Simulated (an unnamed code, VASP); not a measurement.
## AlCu4: VASP beside the unnamed code

```xyz
20
Lattice="6.2436 0.0000 0.0000 0.0000 6.2436 0.0000 0.0000 0.0000 6.2436" Properties=species:S:1:pos:R:3 pbc="T T T"
Al    2.7463    5.8681    3.4973
Al    5.8681    3.4973    2.7463
Al    3.4973    2.7463    5.8681
Al    0.3755    0.3755    0.3755
Cu    5.0487    1.9270    1.1948
Cu    1.9270    1.1948    5.0487
Cu    1.1948    5.0487    1.9270
Cu    4.3166    4.3166    4.3166
Cu    0.2973    5.4648    4.3754
Cu    1.8681    3.4191    3.9006
Cu    2.3430    4.9899    5.9462
Cu    3.4191    3.9006    1.8681
Cu    4.9899    5.9462    2.3430
Cu    5.4648    4.3754    0.2973
Cu    5.9462    2.3430    4.9899
Cu    4.3754    0.2973    5.4648
Cu    3.9006    1.8681    3.4191
Cu    2.8245    0.7788    1.2536
Cu    1.2536    2.8245    0.7788
Cu    0.7788    1.2536    2.8245
```

Alike in both runs: functional r2SCAN; k mesh 6 × 6 × 6; occupations gaussian, width 0.1 eV; no spin polarisation.

The unnamed code relaxed the structure, and its values are those at the end. VASP's run is a single point on that final structure, the one shown.

|  | VASP | unnamed code |
| --- | --- | --- |
| version | VASP 6.6.1 | unnamed code |
| potentials or method | VASP PAW PBE potentials, release 64 (Al, Cu) | scalar-relativistic, plane waves, PAW |
| plane-wave cutoff (eV) | 520 | 500 |
| valence electrons in the cell | 188 | 316 |

|  | VASP | unnamed code | unnamed code less VASP |
| --- | --- | --- | --- |
| gap on the k mesh at the Fermi level (eV) | none | none | - |
| pressure (GPa) | 0.6 | 0.2 | -0.41 |
| rms of the force components (eV/Å) | 0.005 | 0.002 | -0.0026 |

VASP's potentials were made for PBE, not for r2SCAN. A gap of «none» marks a metal or a gap that the smearing closes. With one functional, cell and mesh, what is left measures potentials, basis and numerics. VASP's potentials hold 188 valence electrons a cell and the unnamed code's 316, so a difference there can come from the potentials and not from the codes. The unnamed code's warnings: stress scf threshold loose.

Run times:

|  | VASP | unnamed code |
| --- | --- | --- |
| wall time | not given | 134 s |
| run on | 1 core | 4 threads |
| processor | virtual AMD Turin | virtual AMD Turin (Zen 5) |
| launch command | `mpirun -np 1 vasp_std > vasp.out` | `dft run input.yaml --threads 4 --pin off --max-ram 10240MiB --backend cpu --events-out ev --progress --plain --runs-dir out` |

Each run was timed once on a host shared with other jobs, which can slow it. The unnamed code's time covers its whole relaxation, of 3 steps. The unnamed code was a development build.
